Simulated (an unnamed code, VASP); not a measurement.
# Sb in VASP and in the unnamed code

Contents of INCAR:

```
  PREC = Accurate
  ENCUT = 500
  EDIFF = 1E-6
  ISMEAR = -1
  SIGMA = 0.0816
  LREAL = False
  LASPH = True
  NELM = 120
  ALGO = Normal
  ISIF = 2
  LWAVE = False
  LCHARG = False
  GGA = PE
  NBANDS = 12
  GGA_COMPAT = False
```

Contents of KPOINTS:

```
regular mesh
0
Gamma
  7 7 7
```

Contents of POSCAR:

```
Sb
1.0
    2.1837102723     -1.2607657135      3.8578881478
    0.0000000000      2.5215314271      3.8578881478
   -2.1837102723     -1.2607657135      3.8578881478
Sb
2
Direct
    0.2320000000      0.2320000000      0.2320000000
    0.7680000000      0.7680000000      0.7680000000
```

Input for the unnamed code:

```yaml
crystal:
  lattice:
    - [2.1837102723, -1.2607657135, 3.8578881478]
    - [0.0, 2.5215314271, 3.8578881478]
    - [-2.1837102723, -1.2607657135, 3.8578881478]
  atoms:
    - { symbol: Sb, position: [0.232, 0.232, 0.232] }
    - { symbol: Sb, position: [0.768, 0.768, 0.768] }
kpoints:
  mp_grid: { grid: [7, 7, 7] }
scf:
  occupations: { method: fermi_dirac, width: 0.0816 }
hamiltonian:
  xc: pbe
  pseudopotentials: { kind: paw }
output:
  forces: true
  stress: true
  eigenvalues: true
  core_levels:
    shells: { Sb: ["3d"] }
    counted_from: fermi_level
    add_spin: always
```

Alike in both runs: task single point; functional PBE; k mesh 7 × 7 × 7; occupations fermi-dirac, width 0.0816 eV; no spin polarisation.

|  | VASP | unnamed code |
| --- | --- | --- |
| version | VASP 6.6.1 | unnamed code |
| potentials or method | VASP PAW PBE potentials, release 64 (Sb) | PAW with the unnamed code's default frozen-core files, scalar-relativistic |
| plane-wave cutoff (eV) | 500 | 420 |
| valence electrons in the cell | 10 | 30 |

|  | VASP | unnamed code | unnamed code less VASP |
| --- | --- | --- | --- |
| pressure (GPa) | 0.3 | 0.2 | -0.05 |
| traceless stress, the component that is largest in VASP (GPa) | -0.21 | -0.18 | +0.030 |
| rms of the force components (eV/Å) | 0.046 | 0.025 | -0.0216 |

Atom by atom the forces differ by 0.022 eV/Å (rms over components). VASP's potentials hold 10 valence electrons a cell and the unnamed code's 30, so a difference there can come from the potentials and not from the codes.

Spin-orbit coupling is off throughout.

Run times:

- unnamed code: 12 s of wall time on 1 thread of an Intel Xeon 6975P-C (Granite Rapids), started by `dft run input.yaml --threads 1 --pin off --max-ram 2560MiB --backend cpu --events-out ev --progress --plain --runs-dir out`.

Each time is that of a single run on a shared host, so it is rough. A run may also have computed things that aren't shown. The unnamed code was a development build. These times show the scale of the cost.
